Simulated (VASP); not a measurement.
Runs of VASP 6.6.1 on Pb. The structure is that of space group Fd-3m (No. 227), or close to it. The cells are those of the table. This isn't the form of Pb at room conditions, which is fcc.

```csv
task,cell,cutoff (eV),gap on the mesh (eV),pressure (GPa)
relaxation of cell and atoms,"relaxed to 40 GPa from a = 4.815 Å, angles 60.0°, 2 atoms",600,none,40.0
single point,"a = 4.450 Å, angles 60.0°, 2 atoms",520,none,(a)
single point,"a = 4.245 Å, angles 60.0°, 2 atoms",520,none,39.9
single point,"a = 4.990 Å, angles 60.0°, 2 atoms",520,none,0.0
relaxation of cell and atoms,"relaxed to 20 GPa from a = 4.815 Å, angles 60.0°, 2 atoms",600,none,20.1
relaxation of cell and atoms,"relaxed from a = 4.815 Å, angles 60.0°, 2 atoms",600,none,0.0
single point,"a = 4.115 Å, angles 60.0°, 2 atoms",520,none,59.8
```

Alike in all rows: level PBE; potentials or basis VASP PAW PBE potentials, release 64 (Pb_d); no spin polarisation; k mesh 11 × 11 × 11; smearing fermi-dirac 0.05 eV.

Q: Fill in the values left out.

A: (a) 19.9.

Caveats: spin-orbit coupling is left out, which moves the levels of the heavy elements; the cell stands under pressure (at least some runs); the cell is relaxed towards a set pressure, so the run minimises the enthalpy, not the energy (at least some runs).

A k mesh can miss the band edges, and the runs leave out spin-orbit coupling on Pb.

A gap of «none» marks levels without a gap at the run's occupations.

Wall time of the runs with 2 atoms in the input: PBE single point (4 runs), 45 s to 1.9 min each; PBE cell relaxation (3 runs), 4.5 to 14 min each. They ran on one MPI rank of Intel Xeon 6975P-C (Granite Rapids). Launch command: `mpirun -np 1 vasp_std > vasp.out`. This isn't a like-for-like benchmark. The hosts were shared with other jobs, which can slow a run.
